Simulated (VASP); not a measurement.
Input of a VASP 6.6.1 run:

The input INCAR:

```
SYSTEM = AlNi3
  ALGO = Fast
  EDIFF = 1E-7
  ENCUT = 520
  GGA = PS
  ISIF = 2
  ISMEAR = 0
  LASPH = .TRUE.
  LCHARG = .FALSE.
  LREAL = .FALSE.
  LWAVE = .FALSE.
  NBANDS = 24
  NELM = 100
  PREC = Accurate
  SIGMA = 0.15
```

File KPOINTS:

```
k-points
0
G
  14 14 14
  0 0 0
```

POSCAR

```
AlNi3
1.0
    0.2724118814      2.8800559281      2.8800559281
    2.8800559281      0.2724118814      2.8800559281
    2.8800559281      2.8800559281      0.2724118814
Al Ni
1 3
Direct
    0.5000000000      0.5000000000      0.5000000000
    0.2500000000      0.2500000000      0.2500000000
    0.0000000000      0.0000000000      0.0000000000
    0.7500000000      0.7500000000      0.7500000000
```

Potentials or basis: VASP PAW PBE potentials, release 64 (Al, Ni).

Launch:

```sh
$ cat potpaw_PBE.64/Al/POTCAR potpaw_PBE.64/Ni/POTCAR > POTCAR
$ mpirun -np 1 vasp_std > vasp.out
```

**Question.** What does it give for the band gap on the k mesh?

**Answer.** Zero (an odd number of electrons rules out a gap without spin polarisation).

**Question.** Estimate the pressure.

**Answer.** 20.3 GPa.

Stress tensor (GPa, compression positive):
```
 20.32 -13.55 -13.55
-13.55  20.32 -13.55
-13.55 -13.55  20.32
```

Caveat: the cell stands under pressure; the PAW data sets were made with another functional, which shifts forces and pressure a little. Spin polarisation is off, so any magnetic state and its effect on volume and gap are missing.

Run time: the PBEsol single point behind this (4 atoms in its input) needed 4.8 min on one MPI rank of Intel Xeon Platinum 8488C (Sapphire Rapids). The host was shared with other jobs.
